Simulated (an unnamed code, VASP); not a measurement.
Ir in VASP and in the unnamed code

File POSCAR:

```
Ir
1.0
    0.0000000000      1.8621090000      1.9197000000
    1.8621090000      0.0000000000      1.9197000000
    1.8621090000      1.8621090000      0.0000000000
Ir
1
Direct
    0.0000000000      0.0000000000      0.0000000000
```

The input INCAR.step1:

```
SYSTEM = Ir
PREC = Accurate ; ENCUT = 620
ISMEAR = 0 ; SIGMA = 0.15
LREAL = .False. ; LASPH = .True.
NELM = 120 ; NBANDS = 14
GGA = PE ; ALGO = Normal
EDIFF = 1E-5 ; LWAVE = .True.
LCHARG = .False. ; GGA_COMPAT = .False.
```

INCAR.step2

```
SYSTEM = Ir
PREC = Accurate ; ENCUT = 620
EDIFF = 1E-6 ; ISMEAR = 0
SIGMA = 0.15 ; LREAL = .False.
LASPH = .True. ; NELM = 120
ALGO = Normal ; ISIF = 2
LWAVE = .False. ; LCHARG = .True.
METAGGA = R2SCAN ; LMIXTAU = .True.
LELF = .True. ; LVHAR = .True.
NBANDS = 14 ; ISTART = 1
GGA_COMPAT = .False.
```

Contents of KPOINTS:

```
Automatic mesh
0
Gamma
  22 22 22
  0 0 0
```

Input for the unnamed code:

```yaml
crystal:
  lattice:
    - [0.0, 1.862109, 1.9197]
    - [1.862109, 0.0, 1.9197]
    - [1.862109, 1.862109, 0.0]
  atoms:
    - { symbol: Ir, position: [0.0, 0.0, 0.0] }
basis:
  ecutwfc: 500
kpoints:
  mp_grid: { grid: [22, 22, 22] }
hamiltonian:
  xc: r2scan
scf:
  occupations: { method: gaussian, width: 0.15 }
output:
  forces: true
  stress: true
  eigenvalues: true
```

Change from the starting cell: strain -0.030 along x and y, +0.000 along z, atoms carried along.

Alike in both runs: task single point; functional r2SCAN; k mesh 22 × 22 × 22; occupations gaussian, width 0.15 eV; no spin polarisation.

|  | VASP | unnamed code |
| --- | --- | --- |
| version | VASP 6.6.1 | unnamed code |
| potentials or method | VASP PAW PBE potentials, release 64 (Ir_sv_GW) | scalar-relativistic, plane waves, PAW |
| plane-wave cutoff (eV) | 620 | 500 |
| valence electrons in the cell | 17 | 17 |

|  | VASP | unnamed code | unnamed code less VASP |
| --- | --- | --- | --- |
| gap on the k mesh at the Fermi level (eV) | none | none | - |
| pressure (GPa) | 28.1 | 29.1 | +1.00 |
| traceless stress, the component that is largest in VASP (GPa) | -9.33 | -9.33 | -0.002 |

VASP's potentials were made for PBE, not for r2SCAN. A gap of «none» marks a metal or a gap that the smearing closes. Both programs put the cell under a high pressure, so it lies far from rest at this level. With one functional, cell and mesh, what is left measures potentials, basis and numerics.

Neither program's run includes spin-orbit coupling.

Run times:

- unnamed code: 19 s of wall time on 1 thread of an Intel Xeon Platinum 8259CL (Skylake/Cascade Lake), started by `dft run input.yaml --threads 1 --pin off --max-ram 2560MiB --backend cpu --events-out ev --progress --plain --runs-dir out`.

Each time is that of a single run on a shared host, so it is rough. A time includes anything else that the run computed. The unnamed code was a development build.
